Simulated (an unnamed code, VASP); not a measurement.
**Hg: VASP beside the unnamed code**

Contents of INCAR:

```
SYSTEM = Hg
PREC = Accurate
ENCUT = 550
EDIFF = 1E-6
ISMEAR = 0
SIGMA = 0.15
LREAL = .FALSE.
LASPH = .TRUE.
NELM = 120
ALGO = Normal
ISIF = 2
LWAVE = .FALSE.
LCHARG = .TRUE.
GGA = PE
LELF = .TRUE.
LVHAR = .TRUE.
NBANDS = 16
GGA_COMPAT = .FALSE.
```

Contents of KPOINTS:

```
Automatic mesh
0
G
  18 18 18
  0 0 0
```

POSCAR

```
Hg
1.0
    1.7300004553      0.9988162286      2.2340000000
   -1.7300004553      0.9988162286      2.2340000000
    0.0000000000     -1.9976324571      2.2340000000
Hg
1
Direct
    0.0000000000      0.0000000000      0.0000000000
```

Input for the unnamed code:

```yaml
crystal:
  lattice:
    - [1.7300004553, 0.9988162286, 2.234]
    - [-1.7300004553, 0.9988162286, 2.234]
    - [0.0, -1.9976324571, 2.234]
  atoms:
    - { symbol: Hg, position: [0.0, 0.0, 0.0] }
basis:
  ecutwfc: 420
kpoints:
  mp_grid: { grid: [18, 18, 18] }
hamiltonian:
  xc: pbe
scf:
  occupations: { method: gaussian, width: 0.15 }
output:
  forces: true
  stress: true
  eigenvalues: true
```

Alike in both runs: task single point; functional PBE; k mesh 18 × 18 × 18; occupations gaussian, width 0.15 eV; no spin polarisation.

|  | VASP | unnamed code |
| --- | --- | --- |
| version | VASP 6.6.1 | unnamed code |
| potentials or method | VASP PAW PBE potentials, release 64 (Hg_sv_GW) | scalar-relativistic, plane waves, PAW |
| plane-wave cutoff (eV) | 550 | 420 |
| valence electrons in the cell | 20 | 20 |

|  | VASP | unnamed code | unnamed code less VASP |
| --- | --- | --- | --- |
| gap on the k mesh at the Fermi level (eV) | none | none | - |
| pressure (GPa) | 5.9 | 6.1 | +0.24 |
| traceless stress, the component that is largest in VASP (GPa) | 0.53 | 0.52 | -0.017 |

A gap of «none» marks a metal or a gap that the smearing closes.

Neither program's run includes spin-orbit coupling.

Time and hardware:

|  | VASP | unnamed code |
| --- | --- | --- |
| wall time | not given | 9.2 s |
| run on | 1 core | 1 thread |
| processor | Intel Xeon Platinum 8259CL (Skylake/Cascade Lake) | not recorded |
| launch command | `mpirun -np 1 vasp_std > vasp.out` | `dft run input.yaml --threads 1 --pin off --max-ram 1228MiB --backend cpu --events-out ev --progress --plain --runs-dir out` |

Each run was timed once on a host shared with other jobs, which can slow it. A time includes anything else that the run computed. The unnamed code was a development build.
